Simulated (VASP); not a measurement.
# ZnS (F-43m) in VASP: settings compared

The runs below take ZnS through single point, with PBE-based screened hybrid with 15 % exact exchange, PBE-based screened hybrid with 75 % exact exchange.

All numbers are computed with VASP 6.6.1; they aren't measurements. Logs are shortened: lines on timing, memory, paths and dates and some standing lists are left out, and cuts for length are marked.

## (1) The cell of the first run

Symmetry: F-43m, No. 216, cubic system. The conventional cell has a = 5.388 Å, b = 5.388 Å, c = 5.388 Å, α = 90.00°, β = 90.00°, γ = 90.00°. Zn (site symmetry -43m) has 4 S at 2.33 Å within 3.1 Å. S (site symmetry -43m) has 4 Zn at 2.33 Å within 3.1 Å.

## (2) Single point, PBE-based screened hybrid with 15 % exact exchange

Input file POSCAR:

```
ZnS
1.0
    0.0000000000      2.6940955541      2.6940955541
    2.6940955541      0.0000000000      2.6940955541
    2.6940955541      2.6940955541      0.0000000000
Zn S
1 1
Direct
    0.2500000000      0.2500000000      0.2500000000
    0.0000000000      0.0000000000      0.0000000000
```

Input file INCAR.step1:

```
SYSTEM = ZnS
  ALGO = Normal
  EDIFF = 1E-5
  ENCUT = 520
  GGA = PE
  ISIF = 2
  ISMEAR = 0
  LASPH = .True.
  LCHARG = .False.
  LREAL = .False.
  LWAVE = .True.
  NBANDS = 16
  NELM = 60
  PREC = Accurate
  SIGMA = 0.01
```

Input file INCAR.step2:

```
SYSTEM = ZnS
  AEXX = 0.15
  ALGO = Normal
  EDIFF = 1E-7
  ENCUT = 520
  GGA = PE
  HFSCREEN = 0.3
  ISIF = 2
  ISMEAR = 0
  ISTART = 1
  LASPH = .True.
  LCHARG = .False.
  LHFCALC = .True.
  LREAL = .False.
  LWAVE = .False.
  NBANDS = 16
  NELM = 60
  PREC = Accurate
  PRECFOCK = Normal
  SIGMA = 0.01
```

Input file KPOINTS:

```
k-points
0
Gamma
  4 4 4
  0 0 0
```

Potentials or basis: VASP PAW PBE potentials, release 64 (Zn, S).

Run with:

```sh
$ cat potpaw_PBE.64/Zn/POTCAR potpaw_PBE.64/S/POTCAR > POTCAR
$ cp INCAR.step1 INCAR
$ mpirun -np 1 vasp_std > vasp.out
$ cp INCAR.step2 INCAR
$ mpirun -np 1 vasp_std > vasp.out
```

OUTCAR:

```text
SYSTEM = ZnS
   AEXX = 0.15
   EDIFF = 1E-7
   ENCUT = 520
   GGA = PE
   HFSCREEN = 0.3
   ISIF = 2
   ISMEAR = 0
   ISTART = 1
   LASPH = .True.
   LHFCALC = .True.
   LREAL = .False.
   NELM = 60
   PREC = Accurate
   PRECFOCK = Normal

 ion  position               nearest neighbor table
   1  0.250  0.250  0.250-   2 2.33   2 2.33   2 2.33   2 2.33
   2  0.000  0.000  0.000-   1 2.33   1 2.33   1 2.33   1 2.33

  LATTYP: Found a face centered cubic cell.
 ALAT       =     5.3881911082

  Lattice vectors:

 A1 = (   0.0000000000,   2.6940955541,   2.6940955541)
 A2 = (   2.6940955541,   0.0000000000,   2.6940955541)
 A3 = (   2.6940955541,   2.6940955541,   0.0000000000)

Analysis of symmetry for initial positions (statically):
=====================================================================
 Subroutine PRICEL returns:
 Original cell was already a primitive cell.

 Routine SETGRP: Setting up the symmetry group for a
 face centered cubic supercell.

 Subroutine GETGRP returns: Found 24 space group operations
 (whereof 24 operations were pure point group operations)
 out of a pool of 48 trial point group operations.

The static configuration has the point symmetry T_d .

Analysis of symmetry for dynamics (positions and initial velocities):
=====================================================================
 Subroutine PRICEL returns:
 Original cell was already a primitive cell.

 Routine SETGRP: Setting up the symmetry group for a
 face centered cubic supercell.

 Subroutine GETGRP returns: Found 24 space group operations
 (whereof 24 operations were pure point group operations)
 out of a pool of 48 trial point group operations.

The dynamic configuration has the point symmetry T_d .

 Subroutine INISYM returns: Found 24 space group operations
 (whereof 24 operations are pure point group operations),
 and found     1 'primitive' translations

----------------------------------------------------------------------------------------

                                     Primitive cell

  volume of cell :      39.1083

  direct lattice vectors                    reciprocal lattice vectors
     0.000000000  2.694095554  2.694095554    -0.185591042  0.185591042  0.185591042
     2.694095554  0.000000000  2.694095554     0.185591042 -0.185591042  0.185591042
     2.694095554  2.694095554  0.000000000     0.185591042  0.185591042 -0.185591042

[... 72 lines left out ...]
   ISIF   =      2    stress and relaxation
   ISYM   =      3    0-nonsym 1-usesym 2-fastsym
   POTIM  = 0.5000    time-step for ionic-motion
   TEBEG  =    0.0;   TEEND  =   0.0 temperature during run
   PSTRESS=    0.0 pullay stress
   NELECT =      18.0000    total number of electrons
   NUPDOWN=      -1.0000    fix difference up-down
   EMIN   =  10.00;   EMAX   =-10.00  energy-range for DOS
   EFERMI =   0.00;   METHOD = LEGACY
   ISMEAR =     0;   SIGMA  =   0.01  broadening in eV -4-tet -1-fermi 0-gaus
   EFERMI_NEDOS =   21; number of points for ismear=-14 and -15
   IALGO  =     38    algorithm
   IMIX   =      1    mixing-type and parameters
     AMIX     =   0.40;   BMIX     =  1.00
     AMIX_MAG =   1.60;   BMIX_MAG =  1.00
  volume/ion in A,a.u.               =      19.55       131.96
  Fermi-wavevector in a.u.,A,eV,Ry     =   1.263987  2.388589 21.737533  1.597664
  Thomas-Fermi vector in A             =   2.397316
   LORBIT       =      0    0 simple, 1 ext, 2 COOP (PROOUT), +10 PAW based schemes
   GGA     = PE    functional components
   LHFCALC =     T    Hartree Fock is set to
   PRECFOCK=normal    Normal, Fast or Accurate (Low or Medium for compatibility)
   ENCUT4O =  -1.0   cutoff for four orbital integrals eV
   NKREDX  =     1    reduce k-point grid by
   NKREDY  =     1    reduce k-point grid by
   NKREDZ  =     1    reduce k-point grid by
   AEXX    =    0.1500 exact exchange contribution
   HFSCREEN=    0.3000 screening length (either q_TF or 0.3 A-1)
   HFSCREENC=   0.3000 screening length for correlation (either q_TF or 0.3 A-1)
   ENCUTFOCK=  -1.0 apply spherical cutoff to Coloumb kernel
   IVDW    =     0    specifies the selected vdW correction
   LEPSILON=     F    determine dielectric tensor
   LRPA    =     F    only Hartree local field effects (RPA)
 non-spin polarized calculation
 Gauss-broadening in eV      SIGMA  =   0.01
  energy-cutoff  :      520.00
  volume of cell :       39.11
 maximum number of plane-waves:      1067
  NGX = 24; NGY = 24; NGZ = 24

 number of electron      18.0000006 magnetization

 Free energy of the ion-electron system (eV)
  ---------------------------------------------------
  ext. energy  EPLUGINS =         0.00000000
  ---------------------------------------------------
  free energy    TOTEN  =        -7.56347087 eV

  energy without entropy =       -7.56347087  energy(sigma->0) =       -7.56347087

 E-fermi :   1.9540     XC(G=0):  -8.7462

 val. band max:        1.8452044017   @ k =   0.0000   0.0000   0.0000
 cond. band min:       4.6012325499   @ k =   0.0000   0.0000   0.0000
 fundamental gap:      2.7560281482
 Fermi energy:         1.9540011653

 k-point     1 :       0.0000    0.0000    0.0000
  band No.  band energies     occupation
      1     -12.0144      2.00000
      2      -5.3972      2.00000
      3      -5.3972      2.00000
      4      -5.3972      2.00000
      5      -4.9258      2.00000
      6      -4.9258      2.00000
[... 129 lines left out ...]
      3      -5.1371      2.00000
      4      -4.9673      2.00000
      5      -4.9531      2.00000
      6      -4.4915      2.00000
[... 8 lines left out ...]
     15      16.6553      0.00000
     16      17.5355      0.00000

------------------------ aborting loop because EDIFF is reached ----------------------------------------

  FORCE on cell =-STRESS in cart. coord.  units (eV):
  Direction    XX          YY          ZZ          XY          YZ          ZX
  --------------------------------------------------------------------------------------
  -------------------------------------------------------------------------------------
  Total        0.5701912      0.5701912      0.5701912      0.0000000     -0.0000000      0.0000000
  in kB       23.3594212     23.3594212     23.3594212      0.0000000     -0.0000000      0.0000000
  external PRESSURE =      23.3594212 kB  Pullay stress =       0.0000000 kB

 VOLUME and BASIS-vectors are now :
 -----------------------------------------------------------------------------
  energy-cutoff  :      520.00
  volume of cell :       39.11
      direct lattice vectors                 reciprocal lattice vectors
     0.000000000  2.694095554  2.694095554    -0.185591042  0.185591042  0.185591042
     2.694095554  0.000000000  2.694095554     0.185591042 -0.185591042  0.185591042
     2.694095554  2.694095554  0.000000000     0.185591042  0.185591042 -0.185591042

 POSITION                                       TOTAL-FORCE (eV/Angst)
 -----------------------------------------------------------------------------------
      1.34705      1.34705      1.34705         0.000000      0.000000      0.000000
      0.00000      0.00000      0.00000        -0.000000     -0.000000     -0.000000
 -----------------------------------------------------------------------------------
    total drift:                               -0.000037     -0.000034     -0.000022

  FREE ENERGIE OF THE ION-ELECTRON SYSTEM (eV)
  ---------------------------------------------------
  free  energy   TOTEN  =        -7.5634708669 eV

  energy  without entropy=       -7.5634708669  energy(sigma->0) =       -7.56347087
```

OUTCAR.step1:

```text
SYSTEM = ZnS
   EDIFF = 1E-5
   ENCUT = 520
   GGA = PE
   ISIF = 2
   ISMEAR = 0
[... 355 lines left out ...]
      1.34705      1.34705      1.34705         0.000000      0.000000     -0.000000
      0.00000      0.00000      0.00000        -0.000000     -0.000000      0.000000
 -----------------------------------------------------------------------------------
    total drift:                               -0.000001     -0.000001     -0.000001

  FREE ENERGIE OF THE ION-ELECTRON SYSTEM (eV)
  ---------------------------------------------------
  free  energy   TOTEN  =        -6.7951722372 eV

  energy  without entropy=       -6.7951722372  energy(sigma->0) =       -6.79517224
```

It took 10 min on 1 thread of AMD EPYC 7R13 (Zen 3), shared host; peak memory 0.23 GiB.

Results:

* Free energy: -7.5635 eV
* Pressure: 2.3 GPa
* Band gap on the k mesh: 2.76 eV

Levels at points of the mesh, in eV from the valence-band top:
```csv
k point,band 5,band 6,band 7,band 8,band 9,band 10,band 11,band 12,band 13,band 14
"(0.00, 0.00, 0.00)",-6.77,-6.77,0.00,0.00,0.00,2.76,7.01,7.01,7.01,12.47
"(0.50, 0.00, 0.00)",-6.74,-6.54,-5.50,-0.90,-0.90,3.93,7.52,7.52,9.57,12.93
"(0.50, 0.50, 0.00)",-6.70,-6.51,-4.85,-2.32,-2.32,3.84,4.64,11.83,12.90,12.90
```

Caveat: the k points lie up to 0.50 Å⁻¹ apart; the PAW data sets were made with another functional, which shifts forces and pressure a little.

## (3) Single point, PBE-based screened hybrid with 75 % exact exchange

POSCAR is that of step 2.

Input file INCAR.step1:

```
SYSTEM = ZnS
ALGO = Normal
EDIFF = 1E-5
ENCUT = 520
GGA = PE
ISIF = 2
ISMEAR = 0
LASPH = .True.
LCHARG = .False.
LREAL = .False.
LWAVE = .True.
NBANDS = 16
NELM = 100
PREC = Accurate
SIGMA = 0.01
```

Input file INCAR.step2:

```
SYSTEM = ZnS
AEXX = 0.75
ALGO = Normal
EDIFF = 1E-6
ENCUT = 520
GGA = PE
HFSCREEN = 0.3
ISIF = 2
ISMEAR = 0
ISTART = 1
LASPH = .True.
LCHARG = .False.
LHFCALC = .True.
LREAL = .False.
LWAVE = .False.
NBANDS = 16
NELM = 100
PREC = Accurate
PRECFOCK = Normal
SIGMA = 0.01
```

KPOINTS is that of step 2.

Potentials or basis: VASP PAW PBE potentials, release 64 (Zn, S).

Run with:

```sh
$ cat potpaw_PBE.64/Zn/POTCAR potpaw_PBE.64/S/POTCAR > POTCAR
$ cp INCAR.step1 INCAR
$ mpirun -np 1 vasp_std > vasp.out
$ cp INCAR.step2 INCAR
$ mpirun -np 1 vasp_std > vasp.out
```

Wall time 8.1 min (1 thread of AMD EPYC 7R13 (Zen 3), shared host); peak memory 0.23 GiB.

It converged, with:

* Free energy: -11.1919 eV
* Pressure: 1.0 GPa
* Band gap on the k mesh: 5.31 eV

Levels at points of the mesh, in eV from the valence-band top:
| k point | band 7 | band 8 | band 9 | band 10 | band 11 | band 12 |
| --- | --- | --- | --- | --- | --- | --- |
| (0.00, 0.00, 0.00) | 0.00 | 0.00 | 0.00 | 5.31 | 9.64 | 9.64 |
| (0.50, 0.00, 0.00) | -5.99 | -0.97 | -0.97 | 6.49 | 10.04 | 10.04 |
| (0.50, 0.50, 0.00) | -5.42 | -2.51 | -2.51 | 5.78 | 7.04 | 15.07 |

Caveat: the k points lie up to 0.50 Å⁻¹ apart; the PAW data sets were made with another functional, which shifts forces and pressure a little. A k mesh can miss the band edges.
